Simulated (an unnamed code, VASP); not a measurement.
# PbW in VASP and in the unnamed code

```
CELL_PARAMETERS angstrom
0.00000 2.83692 2.83692
2.83692 0.00000 2.83692
2.83692 2.83692 0.00000
ATOMIC_POSITIONS crystal
Pb 0.00000 0.00000 0.00000
W 0.50000 0.50000 0.50000
```

Alike in both runs: functional PBE; k mesh 16 × 16 × 16; occupations gaussian, width 0.1 eV; no spin polarisation.

The unnamed code relaxed the structure, and its values are those at the end. VASP's run is a single point on that final structure, the one shown.

```csv
,VASP,unnamed code
version,VASP 6.6.1,unnamed code
potentials or method,"VASP PAW PBE potentials, release 64 (Pb_d, W_sv)","scalar-relativistic, plane waves, PAW"
plane-wave cutoff (eV),520,420
valence electrons in the cell,28,28
```

|  | VASP | unnamed code | unnamed code less VASP |
| --- | --- | --- | --- |
| gap on the k mesh at the Fermi level (eV) | none | none | - |
| pressure (GPa) | 0.1 | 0.0 | -0.06 |

A gap of «none» marks a metal or a gap that the smearing closes.

Neither program's run includes spin-orbit coupling.

How long it took:

- unnamed code: 13 s of wall time on 1 thread of an Intel Xeon 6975P-C (Granite Rapids), started by `dft run input.yaml --threads 1 --pin off --max-ram 2560MiB --backend cpu --events-out ev --progress --plain --runs-dir out`.

Each time is that of a single run on a host shared with other jobs, which can slow it. The unnamed code's time covers its whole relaxation, of 4 steps. The unnamed code was a development build.
